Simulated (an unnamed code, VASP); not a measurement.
BAs: VASP beside the unnamed code

```
CELL_PARAMETERS angstrom
0.00000 2.38417 2.38417
2.38417 0.00000 2.38417
2.38417 2.38417 0.00000
ATOMIC_POSITIONS crystal
B 0.00000 0.00000 0.00000
As 0.75000 0.75000 0.75000
```

Alike in both runs: functional PBEsol; k mesh 6 × 6 × 6; no spin polarisation.

The unnamed code relaxed the structure, and its values are those at the end. VASP's run is a single point on that final structure, the one shown.

```csv
,VASP,unnamed code
version,VASP 6.6.1,unnamed code
potentials or method,"VASP PAW PBE potentials, release 64 (B, As), cutoff 500 eV","plane waves, PAW"
occupations,"gaussian, width 0.01 eV",fixed
valence electrons in the cell,8,18
```

|  | VASP | unnamed code | unnamed code less VASP |
| --- | --- | --- | --- |
| pressure (GPa) | 0.9 | 0.0 | -0.88 |

VASP's potentials were made for PBE, not for PBEsol. VASP's potentials hold 8 valence electrons a cell and the unnamed code's 18, so a difference there can come from the potentials and not from the codes.
